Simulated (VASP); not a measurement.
Input of a VASP 6.6.1 run:

Contents of INCAR:

```
PREC     = Accurate       # precision mode
ENCUT    = 520            # plane-wave cutoff, eV
EDIFF    = 1E-6           # SCF threshold, eV
ISMEAR   = -1             # smearing method
SIGMA    = 0.03           # smearing width, eV
LREAL    = False          # projectors in reciprocal space
LASPH    = True           # aspherical terms in the spheres
NELM     = 60             # most SCF steps
ALGO     = Normal         # electronic algorithm
ISIF     = 2              # what is computed and relaxed
LWAVE    = False          # write WAVECAR
LCHARG   = False          # write CHGCAR
GGA      = CA             # functional
NBANDS   = 34             # bands
```

File KPOINTS:

```
regular mesh
0
Gamma
  12 12 12
```

File POSCAR:

```
ZrGa3
1.0
   -1.9920963940      1.9920963940      4.3790001065
    1.9920963940     -1.9920963940      4.3790001065
    1.9920963940      1.9920963940     -4.3790001065
Zr Ga
1 3
Direct
    0.0000000000      0.0000000000      0.0000000000
    0.5000000000      0.5000000000      0.0000000000
    0.7500000000      0.2500000000      0.5000000000
    0.2500000000      0.7500000000      0.5000000000
```

Potentials or basis: VASP PAW LDA potentials, release 64 (Zr_sv, Ga_d).

Launch:

```bash
$ cat potpaw_LDA.64/Zr_sv/POTCAR potpaw_LDA.64/Ga_d/POTCAR > POTCAR
$ mpirun -np 1 vasp_std > vasp.out
```

Q: Predict the band gap on the k mesh.

A: Zero (an odd number of electrons rules out a gap without spin polarisation).

Q: Predict the pressure.

A: -6.0 GPa.

Stress tensor (GPa, compression positive):
```
-9.11  0.00  0.00
 0.00 -9.11  0.00
 0.00  0.00  0.23
```

Caveat: the stress differs along the axes, from -9 to 0 GPa.

Cost: the LDA single point behind this (4 atoms in its input) took 6.6 min on one MPI rank of Intel Xeon 8481C. The host was shared with other jobs, which can slow a run.
